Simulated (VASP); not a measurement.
Wanted: the native input for a VASP 6.6.1 run.

| Item | Value |
| --- | --- |
| Task | single point |
| Functional | PBE |
| Dispersion | D3(BJ) |
| Potentials or basis | VASP PAW PBE potentials, release 64 (Se, Pt) |
| Cutoff | 400 eV |
| k mesh | 3 × 3 × 1 |
| Occupations | gaussian, width 0.1 eV |
| Spin | no spin polarisation |
| Dipole correction | yes |
| Further INCAR settings | ALGO = Normal; EDIFF = 1e-06; NBANDS = 56; NELMDL = -8 |

The structure of PtSe2 lies in POSCAR:

```
PtSe2
1.0
    7.5434048859      0.0000000000      0.0000000000
   -3.7717024429      6.5327802622      0.0000000000
    0.0000000000      0.0000000000     21.6794116738
Se Pt
8 4
Direct
    0.3333333333      0.1666666667      0.3690137039
    0.3333333333      0.6666666667      0.3690137039
    0.8333333333      0.1666666667      0.3690137039
    0.8333333333      0.6666666667      0.3690137039
    0.1670436429      0.3329828168      0.4884095578
    0.1670021292      0.8340798057      0.4884142361
    0.6659180920      0.3329546515      0.4884106915
    0.6667028911      0.8332533601      0.4844728973
    0.0020219848      0.0010268190      0.4286292544
   -0.0000036927      0.5000058577      0.4289355120
    0.4989461931      0.0010077943      0.4286496807
    0.4990041789      0.4979805177      0.4286256285
```

One way to write it, as run:

INCAR

```
SYSTEM = PtSe2
PREC     = Accurate       ! precision mode
ENCUT    = 400            ! plane-wave cutoff, eV
EDIFF    = 1E-6           ! SCF threshold, eV
ISMEAR   = 0              ! smearing method
SIGMA    = 0.1            ! smearing width, eV
LREAL    = .False.        ! projectors in reciprocal space
LASPH    = .True.         ! aspherical terms in the spheres
NELM     = 120            ! most SCF steps
ALGO     = Normal         ! electronic algorithm
ISIF     = 2              ! what is computed and relaxed
LWAVE    = .False.        ! write WAVECAR
LCHARG   = .False.        ! write CHGCAR
LDIPOL   = .True.       
IDIPOL   = 3            
DIPOL    = 0.5 0.5 0.428
GGA      = PE             ! functional
IVDW     = 12             ! dispersion correction
NBANDS   = 56             ! bands
GGA_COMPAT= .False.      
NELMDL   = -8
```

KPOINTS

```
regular mesh
0
Gamma
  3 3 1
  0 0 0
```

Potentials or basis: VASP PAW PBE potentials, release 64 (Se, Pt).

The run is started by

```sh
$ cat potpaw_PBE.64/Se/POTCAR potpaw_PBE.64/Pt/POTCAR > POTCAR
$ mpirun -np 1 vasp_std > vasp.out
```

It gave:

```json
{
 "Largest force": "0.645 eV/Å",
 "Band gap on the k mesh": "1.57 eV",
 "Dispersion energy per atom": "-0.290 eV"
}
```

Caveat: spin-orbit coupling is left out, which moves the levels of the heavy elements.

Run time: 12 min on 1 thread of Oxide Virtual Turin-like Processor, with other jobs on the host, peak memory 0.69 GiB.
